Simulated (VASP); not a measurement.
# RaH2: single point with PBEsol

The system is RaH2.

```
Ra H
1.0
     0.00000    3.22811    3.22811
     3.22811    0.00000    3.22811
     3.22811    3.22811    0.00000
Ra H
1 2
Direct
  0.00000 0.00000 0.00000
  0.25000 0.25000 0.25000
  0.75000 0.75000 0.75000
```

| Quantity | Value |
| --- | --- |
| Program | VASP 6.6.1 |
| Task | single point |
| Functional | PBEsol |
| Potentials or basis | VASP PAW PBE potentials, release 64 (Ra_sv, H) |
| Cutoff | 500 eV |
| k mesh | 9 × 9 × 9 |
| Occupations | gaussian, width 0.05 eV |
| Spin | no spin polarisation |

```json
{"Pressure": "-0.1 GPa", "Band gap on the k mesh": "1.49 eV (least direct gap 1.73 eV)"}
```

Levels at points of the mesh, in eV from the valence-band top:
| k point | band 2 | band 3 | band 4 | band 5 | band 6 | band 7 | band 8 | band 9 | band 10 | band 11 |
| --- | --- | --- | --- | --- | --- | --- | --- | --- | --- | --- |
| (0.00, 0.00, 0.00) | -9.84 | -9.84 | -9.84 | -3.49 | 0.00 | 3.91 | 3.91 | 3.91 | 6.24 | 6.24 |

It took 46 s on 1 thread of Intel(R) Xeon(R) Platinum 8488C (Sapphire Rapids), on a shared host, peak memory 0.22 GiB.

Caveat: the PAW data sets were made with another functional, which shifts forces and pressure a little; spin-orbit coupling is left out, which moves the levels of the heavy elements; an odd mesh through Γ misses points on the zone boundary, where band edges can lie.
